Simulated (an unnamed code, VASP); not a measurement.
# Pt in VASP and in the unnamed code

```
CELL_PARAMETERS angstrom
-1.55192 1.55192 1.55192
1.55192 -1.55192 1.55192
1.55192 1.55192 -1.55192
ATOMIC_POSITIONS crystal
Pt 0.00000 0.00000 0.00000
```

Alike in both runs: functional LDA; k mesh 19 × 19 × 19; occupations fermi-dirac, width 0.05 eV; non-collinear spin, spin-orbit coupling.

The unnamed code relaxed the structure, and its values are those at the end. VASP's run is a single point on that final structure, the one shown.

|  | VASP | unnamed code |
| --- | --- | --- |
| version | VASP 6.6.1 | unnamed code |
| potentials or method | VASP PAW LDA potentials, release 64 (Pt_sv_GW) | PAW with the unnamed code's default frozen-core files, fully relativistic files with spin-orbit coupling |
| plane-wave cutoff (eV) | 570 | 420 |
| valence electrons in the cell | 18 | 18 |

|  | VASP | unnamed code | unnamed code less VASP |
| --- | --- | --- | --- |
| pressure (GPa) | 0.6 | 0.0 | -0.60 |

LDA's correlation is that of Perdew and Zunger in VASP and of Perdew and Wang (1992) in the unnamed code.

Run times:

- unnamed code: 17 s of wall time on 2 threads of an Arm Neoverse V2, started by `dft run input.yaml --threads 2 --pin off --max-ram 5120MiB --backend cpu --events-out ev --progress --plain --runs-dir out`.

Each time is that of a single run on a shared host, so it is rough. The unnamed code's time covers its whole relaxation, of 5 steps. The unnamed code was a development build. These times show the scale of the cost.
